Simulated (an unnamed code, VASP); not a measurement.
## ZnSe in VASP and in the unnamed code

```
CELL_PARAMETERS angstrom
-0.02253 2.82234 2.84487
2.82234 -0.02253 2.84487
2.79980 2.79980 0.00000
ATOMIC_POSITIONS crystal
Zn 0.99866 0.99866 0.00134
Se 0.25134 0.25134 0.24866
```

Change from the starting cell: strained cell.

Alike in both runs: functional PBEsol; k mesh 8 × 8 × 8; occupations gaussian, width 0.02 eV; no spin polarisation.

The unnamed code relaxed the structure, and its values are those at the end. VASP's run is a single point on that final structure, the one shown.

|  | VASP | unnamed code |
| --- | --- | --- |
| version | VASP 6.6.1 | unnamed code |
| potentials or method | VASP PAW PBE potentials, release 64 (Zn, Se) | scalar-relativistic, plane waves, PAW |
| plane-wave cutoff (eV) | 500 | 600 |
| valence electrons in the cell | 18 | 28 |

The unnamed code gave:

| Quantity | Value |
| --- | --- |
| gap on the k mesh at the Fermi level (eV) | 1.12 |
| least direct gap on the mesh (eV) | 1.12 |
| pressure (GPa) | -0.9 |

Which values does VASP return?

gap on the k mesh at the Fermi level (eV): 1.13; least direct gap on the mesh (eV): 1.13; pressure (GPa): -0.6.

VASP's potentials were made for PBE, not for PBEsol, and the unnamed code warns of the same on its side. With one functional, cell and mesh, what is left measures potentials, basis and numerics. VASP's potentials hold 18 valence electrons a cell and the unnamed code's 28, so a difference there can come from the potentials and not from the codes. The unnamed code's warnings: stress scf threshold loose.

Cost of the runs:

- unnamed code: 16 s of wall time on 4 threads of an AMD EPYC 7R43 (Zen 3), started by `dft run input.yaml --threads 4 --pin off --max-ram 10240MiB --backend cpu --events-out ev --progress --plain --runs-dir out`.

Each time is that of a single run on a host shared with other jobs, which can slow it. The unnamed code's time covers its whole relaxation, of 4 steps. The unnamed code was a development build.
